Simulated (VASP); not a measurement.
# SmF (P-6m2) in VASP: a series of runs

Runs on SmF. Level: PBE. Tasks: single point, relaxation of cell and atoms.

All numbers are computed with VASP 6.6.1; they aren't measurements. Logs are shortened: lines on timing, memory, paths and dates and some standing lists are left out, and cuts for length are marked.

## 1. The cell of the first run

The structure is hexagonal, space group P-6m2 (No. 187). The conventional cell has a = 3.373 Å, b = 3.373 Å, c = 3.854 Å, α = 90.00°, β = 90.00°, γ = 120.00°. Within 3.6 Å of Sm (site symmetry -6m2) lie 6 F at 2.74 Å and 6 Sm at 3.37 Å. F (site symmetry -6m2) has 6 Sm at 2.74 Å and 6 F at 3.37 Å within 3.6 Å.

The cell was built from a structure type or drawn by symmetry, and may not be a known phase.

## 2. Single point, PBE

INCAR reads:

```
  ALGO = Normal
  EDIFF = 1E-6
  ENCUT = 600
  GGA = PE
  GGA_COMPAT = False
  ISIF = 2
  ISMEAR = 0
  LASPH = True
  LCHARG = False
  LMAXMIX = 6
  LREAL = False
  LWAVE = False
  NBANDS = 16
  NELM = 200
  PREC = Accurate
  SIGMA = 0.1
```

KPOINTS reads:

```
k-points
0
Gamma
  18 18 14
```

POSCAR reads:

```
SmF
1.0
    3.3727514133      0.0000000000      0.0000000000
   -1.6863757066      2.9208884046      0.0000000000
    0.0000000000      0.0000000000      3.8535794799
Sm F
1 1
Direct
    0.6666666667      0.3333333333      0.5000000000
    0.0000000000      0.0000000000      0.0000000000
```

Potentials or basis: VASP PAW PBE potentials, release 64 (Sm_3, F), 4f in core.

On the command line:

```bash
> cat potpaw_PBE.64/Sm_3/POTCAR potpaw_PBE.64/F/POTCAR > POTCAR
> mpirun -np 1 vasp_std > vasp.out
```

OUTCAR:

```text
EDIFF = 1E-6
   ENCUT = 600
   GGA = PE
   ISIF = 2
   ISMEAR = 0
   LASPH = True
   LREAL = False
   NELM = 200
   PREC = Accurate

 ion  position               nearest neighbor table
   1  0.667  0.333  0.500-   2 2.74   2 2.74   2 2.74   2 2.74   2 2.74   2 2.74
   2  0.000  0.000  0.000-   1 2.74   1 2.74   1 2.74   1 2.74   1 2.74   1 2.74

  LATTYP: Found a hexagonal cell.
 ALAT       =     3.3727514133
 C/A-ratio  =     1.1425625573

  Lattice vectors:

 A1 = (   3.3727514133,   0.0000000000,   0.0000000000)
 A2 = (  -1.6863757066,   2.9208884046,   0.0000000000)
 A3 = (   0.0000000000,   0.0000000000,   3.8535794799)

Analysis of symmetry for initial positions (statically):
=====================================================================
 Subroutine PRICEL returns:
 Original cell was already a primitive cell.

 Routine SETGRP: Setting up the symmetry group for a
 hexagonal supercell.

 Subroutine GETGRP returns: Found 12 space group operations
 (whereof 12 operations were pure point group operations)
 out of a pool of 24 trial point group operations.

The static configuration has the point symmetry D_3h.

Analysis of symmetry for dynamics (positions and initial velocities):
=====================================================================
 Subroutine PRICEL returns:
 Original cell was already a primitive cell.

 Routine SETGRP: Setting up the symmetry group for a
 hexagonal supercell.

 Subroutine GETGRP returns: Found 12 space group operations
 (whereof 12 operations were pure point group operations)
 out of a pool of 24 trial point group operations.

The dynamic configuration has the point symmetry D_3h.

 Subroutine INISYM returns: Found 12 space group operations
 (whereof 12 operations are pure point group operations),
 and found     1 'primitive' translations

----------------------------------------------------------------------------------------

                                     Primitive cell

  volume of cell :      37.9633

  direct lattice vectors                    reciprocal lattice vectors
     3.372751413  0.000000000  0.000000000     0.296493835  0.171180795  0.000000000
    -1.686375707  2.920888405  0.000000000     0.000000000  0.342361591  0.000000000
     0.000000000  0.000000000  3.853579480     0.000000000  0.000000000  0.259498994

  length of vectors
     3.372751413  3.372751413  3.853579480     0.342361591  0.342361591  0.259498994

[... 80 lines left out ...]
   EDIFF  = 0.1E-05   stopping-criterion for ELM
   LREAL  =      F    real-space projection
   EDIFFG = 0.1E-04   stopping-criterion for IOM
   NSW    =      0    number of steps for IOM
   IBRION =     -1    ionic relax: 0-MD 1-quasi-New 2-CG
   NFREE  =      0    steps in history (QN), initial steepest desc. (CG)
   ISIF   =      2    stress and relaxation
   ISYM   =      2    0-nonsym 1-usesym 2-fastsym
   POTIM  = 0.5000    time-step for ionic-motion
   TEBEG  =    0.0;   TEEND  =   0.0 temperature during run
   PSTRESS=    0.0 pullay stress
   NELECT =      18.0000    total number of electrons
   NUPDOWN=      -1.0000    fix difference up-down
   EMIN   =  10.00;   EMAX   =-10.00  energy-range for DOS
   EFERMI =   0.00;   METHOD = LEGACY
   ISMEAR =     0;   SIGMA  =   0.10  broadening in eV -4-tet -1-fermi 0-gaus
   EFERMI_NEDOS =   21; number of points for ismear=-14 and -15
   IALGO  =     38    algorithm
   IMIX   =      4    mixing-type and parameters
     AMIX     =   0.40;   BMIX     =  1.00
     AMIX_MAG =   1.60;   BMIX_MAG =  1.00
  volume/ion in A,a.u.               =      18.98       128.09
  Fermi-wavevector in a.u.,A,eV,Ry     =   1.276569  2.412367 22.172458  1.629630
  Thomas-Fermi vector in A             =   2.409218
   LORBIT       =      0    0 simple, 1 ext, 2 COOP (PROOUT), +10 PAW based schemes
   GGA     = PE    functional components
   LHFCALC =     F    Hartree Fock is set to
   AEXX    =    0.0000 exact exchange contribution
   IVDW    =     0    specifies the selected vdW correction
   LEPSILON=     F    determine dielectric tensor
   LRPA    =     F    only Hartree local field effects (RPA)
 non-spin polarized calculation
 Gauss-broadening in eV      SIGMA  =   0.10
  energy-cutoff  :      600.00
  volume of cell :       37.96
 maximum number of plane-waves:      1296
 NGX is ok and might be reduce to    28
   NGX = 13   NGY = 13   NGZ = 15

 number of electron      17.9999994 magnetization

 Free energy of the ion-electron system (eV)
  ---------------------------------------------------
  ext. energy  EPLUGINS =         0.00000000
  ---------------------------------------------------
  free energy    TOTEN  =       -10.55381683 eV

  energy without entropy =      -10.54904389  energy(sigma->0) =      -10.55143036

 E-fermi :   4.9342     XC(G=0): -10.2413

 val. band max:        4.9326540206   @ k =   0.1111   0.1111   0.1429
 cond. band min:       4.9388916107   @ k =   0.4444   0.0000   0.5000
 fundamental gap:      0.0062375901
 Fermi energy:         4.9342429659

 k-point     1 :       0.0000    0.0000    0.0000
  band No.  band energies     occupation
      1     -37.2026      2.00000
      2     -21.1300      2.00000
      3     -16.8024      2.00000
      4     -15.8748      2.00000
      5     -15.8748      2.00000
      6      -2.5387      2.00000
[... 433 lines left out ...]
      3     -16.8772      2.00000
      4     -16.5800      2.00000
      5     -16.2448      2.00000
      6      -3.3664      2.00000
[... 8 lines left out ...]
     15      13.9104      0.00000
     16      15.5048      0.00000

 [... further k-points ...]

------------------------ aborting loop because EDIFF is reached ----------------------------------------

  FORCE on cell =-STRESS in cart. coord.  units (eV):
  Direction    XX          YY          ZZ          XY          YZ          ZX
  --------------------------------------------------------------------------------------
  -------------------------------------------------------------------------------------
  Total        0.0053399      0.0053399     -0.1058076      0.0000000      0.0000000     -0.0000000
  in kB        0.2253624      0.2253624     -4.4654374      0.0000000      0.0000000     -0.0000000
  external PRESSURE =      -1.3382375 kB  Pullay stress =       0.0000000 kB

 VOLUME and BASIS-vectors are now :
 -----------------------------------------------------------------------------
  energy-cutoff  :      600.00
  volume of cell :       37.96
      direct lattice vectors                 reciprocal lattice vectors
     3.372751413  0.000000000  0.000000000     0.296493835  0.171180795  0.000000000
    -1.686375707  2.920888405  0.000000000     0.000000000  0.342361591  0.000000000
     0.000000000  0.000000000  3.853579480     0.000000000  0.000000000  0.259498994

 POSITION                                       TOTAL-FORCE (eV/Angst)
 -----------------------------------------------------------------------------------
      1.68638      0.97363      1.92679        -0.000000      0.000000      0.000000
      0.00000      0.00000      0.00000         0.000000     -0.000000      0.000000
 -----------------------------------------------------------------------------------
    total drift:                               -0.000000      0.000000      0.000000

  FREE ENERGIE OF THE ION-ELECTRON SYSTEM (eV)
  ---------------------------------------------------
  free  energy   TOTEN  =       -10.5538168271 eV

  energy  without entropy=      -10.5490438895  energy(sigma->0) =      -10.55143036
```

stdout:

```text
POSCAR found type information on POSCAR SmF
 POSCAR found :  2 types and       2 ions
 scaLAPACK will be used
 LDA part: xc-table for (Slater+PW92), standard interpolation
 POSCAR, INCAR and KPOINTS ok, starting setup
 FFT: planning ... GRIDC
 FFT: planning ... GRID_SOFT
 FFT: planning ... GRID
 WAVECAR not read
 entering main loop
```

It took 3.3 min on 1 thread of AMD EPYC 7R43 (Zen 3), shared host; peak memory 0.31 GiB.

What came out:

| Property | Result |
| --- | --- |
| Free energy | -10.5538 eV |
| Pressure | -0.1 GPa |
| Band gap on the k mesh | zero (bands 9 and 10 overlap by 1.84 eV) |

Caveat: spin-orbit coupling is left out, which moves the levels of the heavy elements; the 4f electrons are frozen in the core, so they carry no moment and show no levels; the run has no spin polarisation. Spin polarisation is off, so any magnetic state and its effect on volume and gap are missing.

## 3. Relaxation of cell and atoms, PBE

This run uses another cell than the first one, of 19.11 Å³/atom.

INCAR reads:

```
  PREC = Accurate
  ENCUT = 600
  EDIFF = 1E-7
  ISMEAR = 0
  SIGMA = 0.1
  LREAL = False
  LASPH = True
  NELM = 200
  ALGO = Normal
  ISIF = 3
  LWAVE = False
  LCHARG = False
  GGA = PE
  IBRION = 2
  NSW = 100
  EDIFFG = -0.01
  GGA_COMPAT = False
  NELMIN = 4
  LMAXMIX = 6
```

KPOINTS reads:

```
Automatic mesh
0
Gamma
  18 18 14
```

POSCAR reads:

```
SmF
1.0
    3.3717909272      0.0000000000      0.0000000000
   -1.6858954636      2.9200565992      0.0000000000
    0.0000000000      0.0000000000      3.8818693063
Sm F
1 1
Direct
    0.6666666667      0.3333333333      0.5000000000
    0.0000000000      0.0000000000      0.0000000000
```

Potentials or basis: VASP PAW PBE potentials, release 64 (Sm_3, F), 4f in core.

On the command line:

```bash
> cat potpaw_PBE.64/Sm_3/POTCAR potpaw_PBE.64/F/POTCAR > POTCAR
> mpirun -np 1 vasp_std > vasp.out
```

Wall time 8.3 min (1 thread of AMD EPYC 7R43 (Zen 3), shared host); peak memory 0.3 GiB.

The run converged. Its results:

```
Free energy                           : -10.5545 eV
Relaxed volume                        : 18.93 Å³/atom
Relaxed cell                          : a = 3.377 Å, b = 3.377 Å, c = 3.833 Å, α = 90.00°, β = 90.00°, γ = 120.00°
Space group after relaxing (to 0.1 Å) : P-6m2 (No. 187)
Energy gained by relaxing             : 0.8 meV/atom
Ionic steps                           : 5
Pressure after relaxing               : 0.0 GPa
Band gap on the k mesh                : zero (bands 9 and 10 overlap by 1.87 eV)
```

Step by step:
| step | energy change (eV) | largest force (eV/Å) | pressure (GPa) | volume (Å³) |
| --- | --- | --- | --- | --- |
| 1 | 0.0000 | 0.0000 | -0.47 | 38.22 |
| 2 | -0.0012 | 0.0000 | -0.06 | 37.91 |
| 3 | -0.0014 | 0.0000 | 0.18 | 37.74 |
| 4 | -0.0017 | 0.0000 | 0.05 | 37.82 |
| 5 | -0.0017 | 0.0000 | -0.02 | 37.86 |

Final structure:
```cif
data_structure
_symmetry_space_group_name_H-M 'P 1'
_symmetry_Int_Tables_number 1
_cell_length_a 3.3771
_cell_length_b 3.3771
_cell_length_c 3.8331
_cell_angle_alpha 90.000
_cell_angle_beta 90.000
_cell_angle_gamma 120.000
_cell_volume 37.86
loop_
_atom_site_label
_atom_site_type_symbol
_atom_site_fract_x
_atom_site_fract_y
_atom_site_fract_z
_atom_site_occupancy
Sm1 Sm 0.66667 0.33333 0.50000 1
F1 F 0.00000 0.00000 0.00000 1
```

Levels at points of the mesh, in eV from the Fermi level:
| k point | band 5 | band 6 | band 7 | band 8 | band 9 | band 10 | band 11 | band 12 | band 13 |
| --- | --- | --- | --- | --- | --- | --- | --- | --- | --- |
| (0.00, 0.00, 0.00) | -20.81 | -7.49 | -7.28 | -7.28 | -3.00 | -1.10 | 1.56 | 1.56 | 4.30 |
| (0.50, 0.00, 0.00) | -21.11 | -8.40 | -7.98 | -7.31 | -1.95 | 1.25 | 1.74 | 3.30 | 3.83 |
| (0.00, 0.00, 0.50) | -20.79 | -8.44 | -7.29 | -7.29 | -1.55 | 1.23 | 1.23 | 2.41 | 3.51 |
| (0.50, 0.00, 0.50) | -21.07 | -8.01 | -7.89 | -7.62 | -1.24 | -0.02 | 3.54 | 4.56 | 5.95 |

Caveat: spin-orbit coupling is left out, which moves the levels of the heavy elements; the 4f electrons are frozen in the core, so they carry no moment and show no levels; the run has no spin polarisation.
